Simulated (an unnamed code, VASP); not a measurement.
## One calculation of ScSb3S, two programs

```
Sc Sb S
1.0
     3.70297    2.13791    3.19693
    -3.70297    2.13791    3.19693
     0.00000   -4.27582    3.19693
Sc Sb S
1 3 1
Direct
  0.96779 0.96779 0.96779
  0.46246 0.84540 0.16363
  0.16363 0.46246 0.84540
  0.84540 0.16363 0.46246
  0.52961 0.52961 0.52961
```

Change from the starting cell: species swapped into the Ag3SI type (R3, No. 146).

Alike in both runs: task relaxation of cell and atoms; functional PBE; k mesh 6 × 6 × 6; occupations gaussian, width 0.1 eV; no spin polarisation.

|  | VASP | unnamed code |
| --- | --- | --- |
| version | VASP 6.6.1 | unnamed code |
| potentials or method | VASP PAW PBE potentials, release 64 (Sc_sv, Sb, S) | scalar-relativistic, plane waves, PAW |
| plane-wave cutoff (eV) | 600 | 420 |
| valence electrons in the cell | 32 | 62 |

|  | VASP | unnamed code | unnamed code less VASP |
| --- | --- | --- | --- |
| gap on the k mesh at the Fermi level, each at its own relaxed structure (eV) | none | none | - |
| relaxed volume (Å³/atom) | 30.31 | 30.36 | +0.048 |
| relaxed length of the cell vector where the two differ most in proportion (Å) | 5.337 | 5.340 | +0.0031 |

A gap of «none» marks a metal or a gap that the smearing closes. VASP's potentials hold 32 valence electrons a cell and the unnamed code's 62, so a difference there can come from the potentials and not from the codes.

Spin-orbit coupling is off throughout.

Cost of the runs:

|  | VASP | unnamed code |
| --- | --- | --- |
| wall time | not given | 114 s |
| run on | 1 core | 1 thread |
| processor | Intel Xeon Platinum 8259CL (Skylake/Cascade Lake) | Intel Xeon Platinum 8375C (Ice Lake) |
| launch command | `mpirun -np 1 vasp_std > vasp.out` | `dft run input.yaml --threads 1 --pin off --max-ram 2560MiB --backend cpu --events-out ev --progress --plain --runs-dir out` |

Each run was timed once on a shared host, so it is rough. The unnamed code's time covers its whole relaxation, of 6 steps. The unnamed code was a development build. These times show the scale of the cost.
